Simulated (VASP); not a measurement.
# Li (I4/mmm) in VASP: relaxation of cell and atoms with PBE

Aim: the relaxation of cell and atoms of Li with PBE.

Everything below comes from runs of VASP 6.6.1. Logs are shortened: lines on timing, memory, paths and dates and some standing lists are left out, and cuts for length are marked.

### Step 1. The cell of the first run

Symmetry: I4/mmm, No. 139, tetragonal system. The conventional cell has a = 3.487 Å, b = 3.487 Å, c = 3.234 Å, α = 90.00°, β = 90.00°, γ = 90.00°. Li (site symmetry 4/mmm) has 14 Li at 2.95 to 3.49 Å within 3.9 Å.

### Step 2. Relaxation of cell and atoms, PBE

The input, INCAR:

```
ALGO     = Normal         # electronic algorithm
EDIFF    = 1E-7           # SCF threshold, eV
EDIFFG   = -0.01          # ionic threshold
ENCUT    = 600            # plane-wave cutoff, eV
GGA      = PE             # functional
IBRION   = 2              # ionic algorithm
ISIF     = 3              # what is computed and relaxed
ISMEAR   = 0              # smearing method
LASPH    = T              # aspherical terms in the spheres
LCHARG   = F              # write CHGCAR
LREAL    = F              # projectors in reciprocal space
LWAVE    = F              # write WAVECAR
NELM     = 100            # most SCF steps
NSW      = 80             # ionic steps
PREC     = Accurate       # precision mode
SIGMA    = 0.1            # smearing width, eV
```

The input, KPOINTS:

```
k-points
0
Gamma
  18 18 18
```

The input, POSCAR:

```
Li
1.0
   -1.7436088175      1.7436088175      1.6171675123
    1.7436088175     -1.7436088175      1.6171675123
    1.7436088175      1.7436088175     -1.6171675123
Li
1
Direct
    0.0000000000      0.0000000000      0.0000000000
```

Potentials or basis: VASP PAW PBE potentials, release 64 (Li_sv).

The run is started by

```
$ cat potpaw_PBE.64/Li_sv/POTCAR > POTCAR
$ mpirun -np 1 vasp_std > vasp.out
```

OUTCAR:

```text
EDIFF = 1E-7
   EDIFFG = -0.01
   ENCUT = 600
   GGA = PE
   IBRION = 2
   ISIF = 3
   ISMEAR = 0
   LASPH = T
   LREAL = F
   NELM = 100
   NSW = 80
   PREC = Accurate

 ion  position               nearest neighbor table
   1  0.000  0.000  0.000-

  LATTYP: Found a body centered tetragonal cell.
 ALAT       =     3.4872176350
 C/A-ratio  =     0.9274829859

  Lattice vectors:

 A1 = (  -1.7436088175,   1.7436088175,   1.6171675123)
 A2 = (   1.7436088175,  -1.7436088175,   1.6171675123)
 A3 = (   1.7436088175,   1.7436088175,  -1.6171675123)

Analysis of symmetry for initial positions (statically):
=====================================================================
 Subroutine PRICEL returns:
 Original cell was already a primitive cell.

 Routine SETGRP: Setting up the symmetry group for a
 body centered tetragonal supercell.

 Subroutine GETGRP returns: Found 16 space group operations
 (whereof 16 operations were pure point group operations)
 out of a pool of 16 trial point group operations.

The static configuration has the point symmetry D_4h.

Analysis of symmetry for dynamics (positions and initial velocities):
=====================================================================
 Subroutine PRICEL returns:
 Original cell was already a primitive cell.

 Routine SETGRP: Setting up the symmetry group for a
 body centered tetragonal supercell.

 Subroutine GETGRP returns: Found 16 space group operations
 (whereof 16 operations were pure point group operations)
 out of a pool of 16 trial point group operations.

The dynamic configuration has the point symmetry D_4h.

 Subroutine INISYM returns: Found 16 space group operations
 (whereof 16 operations are pure point group operations),
 and found     1 'primitive' translations

----------------------------------------------------------------------------------------

                                     Primitive cell

  volume of cell :      19.6659

  direct lattice vectors                    reciprocal lattice vectors
    -1.743608817  1.743608817  1.617167512     0.000000000  0.286761569  0.309182565
     1.743608817 -1.743608817  1.617167512     0.286761569  0.000000000  0.309182565
     1.743608817  1.743608817 -1.617167512     0.286761569  0.286761569  0.000000000

  length of vectors
     2.948825899  2.948825899  2.948825899     0.421694268  0.421694268  0.405542100

  position of ions in fractional coordinates (direct lattice)
     0.000000000  0.000000000  0.000000000

  ion indices of the primitive-cell ions
   primitive index   ion index
                 1           1

----------------------------------------------------------------------------------------

 KPOINTS: k-points

Automatic generation of k-mesh.
 Grid dimensions read from file:
 generate k-points for:   18   18   18

 Generating k-lattice:

  Cartesian coordinates                     Fractional coordinates (reciprocal lattice)
     0.000000000  0.015931198  0.017176809     0.055555556  0.000000000  0.000000000
     0.015931198  0.000000000  0.017176809     0.000000000  0.055555556  0.000000000
     0.015931198  0.015931198  0.000000000     0.000000000  0.000000000  0.055555556

  Length of vectors
     0.023427459  0.023427459  0.022530117

  Shift w.r.t. Gamma in fractional coordinates (k-lattice)
     0.000000000  0.000000000  0.000000000

 Subroutine IBZKPT returns following result:
 ===========================================

 Found    480 irreducible k-points:

 Following reciprocal coordinates:
            Coordinates               Weight
  0.000000  0.000000  0.000000      1.000000
  0.055556  0.000000  0.000000      8.000000
  0.111111  0.000000  0.000000      8.000000
  0.166667  0.000000  0.000000      8.000000
  0.222222  0.000000  0.000000      8.000000
  0.277778 -0.000000  0.000000      8.000000
[... 16 lines left out ...]
 -0.277778  0.055556 -0.000000     16.000000
 -0.222222  0.055556 -0.000000     16.000000
 [... further k-points ...]
   k-points           NKPTS =    480   k-points in BZ     NKDIM =    480   number of bands    NBANDS=      5
   number of dos      NEDOS =    301   number of ions     NIONS =      1
   total plane-waves  NPLWV =  13824
   dimension x,y,z NGX =    24 NGY =   24 NGZ =   24
   dimension x,y,z NGXF=    48 NGYF=   48 NGZF=   48
   ions per type =               1
   NGX,Y,Z   is equivalent  to a cutoff of  13.53, 13.53, 13.53 a.u.
   NGXF,Y,Z  is equivalent  to a cutoff of  27.06, 27.06, 27.06 a.u.
 SYSTEM =  unknown system
   PREC   = accura    normal or accurate (medium, high low for compatibility)
   ISTART =      0    job   : 0-new  1-cont  2-samecut
   ICHARG =      2    charge: 1-file 2-atom 10-const
   ISPIN  =      1    spin polarized calculation?
   LNONCOLLINEAR =      F non collinear calculations
   LSORBIT =      F    spin-orbit coupling
   LASPH  =      T    aspherical Exc in radial PAW
   ENCUT  =  600.0 eV  44.10 Ry    6.64 a.u.   5.89  5.89  5.89*2*pi/ulx,y,z
   NELM   =    100;   NELMIN=  2; NELMDL= -5     # of ELM steps
   EDIFF  = 0.1E-06   stopping-criterion for ELM
   LREAL  =      F    real-space projection
   EDIFFG = -.1E-01   stopping-criterion for IOM
   NSW    =     80    number of steps for IOM
   IBRION =      2    ionic relax: 0-MD 1-quasi-New 2-CG
   NFREE  =      1    steps in history (QN), initial steepest desc. (CG)
   ISIF   =      3    stress and relaxation
   ISYM   =      2    0-nonsym 1-usesym 2-fastsym
   POTIM  = 0.5000    time-step for ionic-motion
   TEBEG  =    0.0;   TEEND  =   0.0 temperature during run
   PSTRESS=    0.0 pullay stress
   NELECT =       3.0000    total number of electrons
   NUPDOWN=      -1.0000    fix difference up-down
   EMIN   =  10.00;   EMAX   =-10.00  energy-range for DOS
   EFERMI =   0.00;   METHOD = LEGACY
   ISMEAR =     0;   SIGMA  =   0.10  broadening in eV -4-tet -1-fermi 0-gaus
   EFERMI_NEDOS =   21; number of points for ismear=-14 and -15
   IALGO  =     38    algorithm
   IMIX   =      4    mixing-type and parameters
     AMIX     =   0.40;   BMIX     =  1.00
     AMIX_MAG =   1.60;   BMIX_MAG =  1.00
  volume/ion in A,a.u.               =      19.67       132.71
  Fermi-wavevector in a.u.,A,eV,Ry     =   0.874737  1.653013 10.410702  0.765165
  Thomas-Fermi vector in A             =   1.994310
   LORBIT       =      0    0 simple, 1 ext, 2 COOP (PROOUT), +10 PAW based schemes
   GGA     = PE    functional components
   LHFCALC =     F    Hartree Fock is set to
   AEXX    =    0.0000 exact exchange contribution
   IVDW    =     0    specifies the selected vdW correction
   LEPSILON=     F    determine dielectric tensor
   LRPA    =     F    only Hartree local field effects (RPA)
 conjugate gradient relaxation of ions
 non-spin polarized calculation
 Gauss-broadening in eV      SIGMA  =   0.10
  energy-cutoff  :      600.00
  volume of cell :       19.67
 maximum number of plane-waves:       673
   NGX = 11   NGY = 11   NGZ = 11

--------------------------------------- Ionic step        1  -------------------------------------------

 number of electron       3.0000002 magnetization

 Free energy of the ion-electron system (eV)
  ---------------------------------------------------
  ext. energy  EPLUGINS =         0.00000000
  ---------------------------------------------------
  free energy    TOTEN  =        -1.90431539 eV

  energy without entropy =       -1.90201441  energy(sigma->0) =       -1.90316490

------------------------ aborting loop because EDIFF is reached ----------------------------------------

  FORCE on cell =-STRESS in cart. coord.  units (eV):
  Direction    XX          YY          ZZ          XY          YZ          ZX
  --------------------------------------------------------------------------------------
  -------------------------------------------------------------------------------------
  Total        0.0254960      0.0254960      0.0617958      0.0000000      0.0000000      0.0000000
  in kB        2.0771560      2.0771560      5.0345033      0.0000000      0.0000000      0.0000000
  external PRESSURE =       3.0629384 kB  Pullay stress =       0.0000000 kB
[... 230 lines left out ...]
  energy  without entropy=       -1.9029222410  energy(sigma->0) =       -1.90404611

--------------------------------------- Ionic step        8  -------------------------------------------

 number of electron       3.0000001 magnetization

 Free energy of the ion-electron system (eV)
  ---------------------------------------------------
  ext. energy  EPLUGINS =         0.00000000
  ---------------------------------------------------
  free energy    TOTEN  =        -1.90539492 eV

  energy without entropy =       -1.90301726  energy(sigma->0) =       -1.90420609

 E-fermi :   0.6463     XC(G=0):  -7.0588

 val. band max:        0.6041260177   @ k =   0.5000   0.3889   0.0556
 cond. band min:       0.6474198831   @ k =  -0.0556   0.4444   0.0556
 fundamental gap:      0.0432938654
 Fermi energy:         0.6463456779

 k-point     1 :       0.0000    0.0000    0.0000
  band No.  band energies     occupation
      1     -45.8753      2.00000
      2      -2.9272      2.00000
      3      15.2222      0.00000
      4      15.2222      0.00000
      5      15.4445      0.00000

 k-point     2 :       0.0556    0.0000    0.0000
  band No.  band energies     occupation
      1     -45.8747      2.00000
      2      -2.8680      2.00000
      3      14.9044      0.00000
      4      14.9556      0.00000
      5      15.2346      0.00000
[... 169 lines left out ...]
 k-point    24 :      -0.2222    0.0556   -0.0000
  band No.  band energies     occupation
      1     -45.8684      2.00000
      2      -2.1644      2.00000
      3      11.3557      0.00000
      4      12.5885      0.00000
      5      13.7822      0.00000

 [... further k-points ...]
[... 5 lines left out ...]
  --------------------------------------------------------------------------------------
  -------------------------------------------------------------------------------------
  Total       -0.0071725     -0.0071725      0.0043942      0.0000000      0.0000000      0.0000000
  in kB       -0.5702619     -0.5702619      0.3493670      0.0000000      0.0000000      0.0000000
  external PRESSURE =      -0.2637189 kB  Pullay stress =       0.0000000 kB
[... 16 lines left out ...]
  FREE ENERGIE OF THE ION-ELECTRON SYSTEM (eV)
  ---------------------------------------------------
  free  energy   TOTEN  =        -1.9053949185 eV

  energy  without entropy=       -1.9030172615  energy(sigma->0) =       -1.90420609

 reached required accuracy - stopping structural energy minimisation
```

It took 3.2 min on 1 thread of Oxide Virtual Turin-like, shared host; peak memory 0.14 GiB.

Results:

```
Free energy                           : -1.9054 eV
Relaxed volume                        : 20.15 Å³/atom
Relaxed cell                          : a = 2.970 Å, b = 2.970 Å, c = 2.970 Å, α = 108.58°, β = 108.58°, γ = 111.28°
Space group after relaxing (to 0.1 Å) : I4/mmm (No. 139)
Energy gained by relaxing             : 1.1 meV/atom
Ionic steps                           : 8
Pressure after relaxing               : 0.0 GPa
Band gap on the k mesh                : zero (an odd number of electrons rules out a gap without spin polarisation)
```

The path:
| step | energy change (eV) | largest force (eV/Å) | pressure (GPa) | volume (Å³) |
| --- | --- | --- | --- | --- |
| 1 | 0.0000 | 0.0000 | 0.31 | 19.67 |
| 2 | -0.0002 | 0.0000 | 0.23 | 19.77 |
| 3 | -0.0006 | 0.0000 | 0.04 | 20.04 |
| 4 | -0.0003 | 0.0000 | -0.30 | 20.59 |
| 5 | -0.0006 | 0.0000 | -0.06 | 20.20 |
| 6 | -0.0007 | 0.0000 | -0.05 | 20.19 |
| 7 | -0.0009 | 0.0000 | -0.05 | 20.18 |
| 8 | -0.0011 | 0.0000 | -0.03 | 20.15 |

Final structure:
```
CELL_PARAMETERS angstrom
-1.73362 1.73362 1.67624
1.73362 -1.73362 1.67624
1.73362 1.73362 -1.67624
ATOMIC_POSITIONS crystal
Li 0.00000 0.00000 0.00000
```

Levels at points of the mesh, in eV from the Fermi level:
```csv
k point,band 1,band 2,band 3,band 4,band 5
"(0.00, 0.00, 0.00)",-46.52,-3.57,14.58,14.58,14.80
"(0.50, 0.00, 0.00)",-46.50,0.29,3.34,10.25,11.67
"(0.50, 0.50, 0.00)",-46.50,0.13,3.14,10.72,12.31
"(0.50, 0.50, 0.50)",-46.49,5.29,5.29,6.05,7.56
```

Caveat: the cutoff is under 1.25 times the usual one of these potentials, so pressure, stress and relaxed cells hold a basis-set (Pulay) error.

The gap in the log of VASP goes by the Fermi energy; the results here count the filled bands.